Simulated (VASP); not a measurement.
Runs of VASP 6.6.1 on InSe2. The typed cell holds 6 atoms: a = 3.928 Å, b = 3.861 Å, c = 9.694 Å, α = 89.60°, β = 88.79°, γ = 91.52°. 

| k mesh | gap on the mesh (eV) | pressure (GPa) | largest force (eV/Å) |
| --- | --- | --- | --- |
| 8 × 8 × 4 | none | -3.2 | 0.65 |
| 1 × 1 × 1 | - | (a) | 3.20 |
| 6 × 6 × 2 | none | -3.2 | 0.64 |
| 4 × 4 × 1 | none | -3.2 | 0.64 |
| 4 × 4 × 2 | none | -2.7 | 0.58 |
| 2 × 2 × 1 | none | -1.0 | 0.65 |

Alike in all rows: task single point; level PBEsol; potentials or basis VASP PAW PBE potentials, release 64 (In_d, Se); no spin polarisation; cell as given; cutoff (eV) 520; smearing gaussian 0.1 eV.

Question: Estimate the missing entries.

Answer: (a) 13.0.

Caveats: some runs use coarse meshes; the PAW data sets were made with another functional, which shifts forces and pressure a little; spin-orbit coupling is left out, which moves the levels of the heavy elements; the cell stands under tension (at least some runs).

A k mesh can miss the band edges, and the runs leave out spin-orbit coupling on In, Se.

A gap of «none» marks levels without a gap at the run's occupations.

Timing: 6 timed runs behind this (PBEsol single point; inputs of 6 atoms) needed 24 s to 5 min of wall time each (median 73 s), on one MPI rank of Intel Xeon 6975P-C (Granite Rapids) or Intel Xeon 8481C. Launch command of the longest: `mpirun -np 1 vasp_std > vasp.out`. The hosts were shared with other jobs, which can slow a run.
